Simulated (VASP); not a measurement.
Set up this calculation in VASP 6.6.1, as the native input.

```
Task                   : single point
Functional             : r2SCAN
Potentials or basis    : VASP PAW PBE potentials, release 64 (Y_sv, Ga_d, Au)
Cutoff                 : 520 eV
k mesh                 : 8 × 8 × 8
Occupations            : fermi-dirac, width 0.1 eV
Spin                   : no spin polarisation
Dipole correction      : no
Further INCAR settings : ALGO = Normal; EDIFF = 1e-06; NBANDS = 38
```

Crystal: YGa2Au2.

```xyz
5
Lattice="0.0000 4.3448 0.0000 4.3448 0.0000 0.0000 2.1724 2.1724 -5.1240" Properties=species:S:1:pos:R:3 pbc="T T T"
Y     0.0000    0.0000    0.0000
Ga    2.1724    2.1724   -1.2810
Ga    4.3448    4.3448   -3.8430
Au    2.1724    4.3448   -2.5620
Au    4.3448    2.1724   -2.5620
```

The input as run:

POSCAR

```
YGa2Au2
1.0
    0.0000000000      4.3448300000      0.0000000000
    4.3448300000      0.0000000000      0.0000000000
    2.1724150000      2.1724150000     -5.1240090000
Y Ga Au
1 2 2
Direct
    0.0000000000      0.0000000000      0.0000000000
    0.3750000000      0.3750000000      0.2500000000
    0.6250000000      0.6250000000      0.7500000000
    0.7500000000      0.2500000000      0.5000000000
    0.2500000000      0.7500000000      0.5000000000
```

INCAR.step1

```
SYSTEM = YGa2Au2
PREC = Accurate
ENCUT = 520
ISMEAR = -1
SIGMA = 0.1
LREAL = .False.
LASPH = .True.
NELM = 100
NBANDS = 38
GGA = PE
ALGO = Normal
EDIFF = 1E-4
LWAVE = .True.
LCHARG = .False.
```

INCAR.step2

```
SYSTEM = YGa2Au2
PREC = Accurate
ENCUT = 520
EDIFF = 1E-6
ISMEAR = -1
SIGMA = 0.1
LREAL = .False.
LASPH = .True.
NELM = 100
ALGO = Normal
ISIF = 2
LWAVE = .False.
LCHARG = .True.
METAGGA = R2SCAN
LMIXTAU = .True.
LELF = .True.
LVHAR = .True.
NBANDS = 38
ISTART = 1
```

KPOINTS

```
regular mesh
0
Gamma
  8 8 8
  0 0 0
```

Potentials or basis: VASP PAW PBE potentials, release 64 (Y_sv, Ga_d, Au).

Launch:

```sh
$ cat potpaw_PBE.64/Y_sv/POTCAR potpaw_PBE.64/Ga_d/POTCAR potpaw_PBE.64/Au/POTCAR > POTCAR
$ cp INCAR.step1 INCAR
$ mpirun -np 1 vasp_std > vasp.out
$ cp INCAR.step2 INCAR
$ mpirun -np 1 vasp_std > vasp.out
```

It gave:

| Property | Result |
| --- | --- |
| Pressure | 2.9 GPa |
| Largest force | 1.281 eV/Å |
| Band gap on the k mesh | zero (an odd number of electrons rules out a gap without spin polarisation) |

Caveat: the PAW data sets were made with another functional, which shifts forces and pressure a little; spin-orbit coupling is left out, which moves the levels of the heavy elements.

Run time: 12 min on 1 thread of Intel(R) Xeon(R) Platinum 8488C (Sapphire Rapids), with other jobs on the host, peak memory 0.39 GiB.
